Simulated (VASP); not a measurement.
Si: relaxation of cell and atoms with PBE

The system is Si.

```
CELL_PARAMETERS angstrom
0.00000 2.73509 2.73509
2.73509 0.00000 2.73509
2.73509 2.73509 0.00000
ATOMIC_POSITIONS crystal
Si 0.75000 0.75000 0.75000
Si 0.50000 0.50000 0.50000
```

| Item | Value |
| --- | --- |
| Program | VASP 6.6.1 |
| Task | relaxation of cell and atoms |
| Functional | PBE |
| Potentials or basis | VASP PAW PBE potentials, release 64 (Si) |
| Cutoff | 500 eV |
| k mesh | 12 × 12 × 12 |
| Occupations | gaussian, width 0.01 eV |
| Spin | no spin polarisation |
| Dipole correction | no |
| Further INCAR settings | ALGO = Normal; EDIFF = 1e-07; IBRION = 2; EDIFFG = -0.001; NSW = 80; ISIF = 3 |

- Relaxed volume: 20.44 Å³/atom
- Relaxed cell: a = 3.867 Å, b = 3.867 Å, c = 3.867 Å, α = 60.00°, β = 60.00°, γ = 60.00°
- Space group after relaxing (to 0.1 Å): Fd-3m (No. 227)
- Energy gained by relaxing: 0.0 meV/atom
- Ionic steps: 3
- Pressure after relaxing: 0.0 GPa
- Band gap on the k mesh: 0.61 eV (least direct gap 2.56 eV)

Final structure:
```
Si
1.0
     0.00000    2.73423    2.73423
     2.73423    0.00000    2.73423
     2.73423    2.73423    0.00000
Si
2
Direct
  0.75000 0.75000 0.75000
  0.50000 0.50000 0.50000
```

Levels at points of the mesh, in eV from the valence-band top:
```
           k point  band 1  band 2  band 3  band 4  band 5  band 6  band 7  band 8
(0.00, 0.00, 0.00)  -11.82    0.00    0.00    0.00    2.56    2.56    2.56    3.14
(0.50, 0.00, 0.00)   -9.54   -6.87   -1.18   -1.18    1.47    3.35    3.35    7.70
(0.50, 0.50, 0.00)   -7.75   -7.75   -2.79   -2.79    0.75    0.75    9.94    9.94
```

Run time: 66 s on 1 thread of Intel Xeon 8481C, on a shared host, peak memory 0.15 GiB.

A k mesh can miss the band edges.
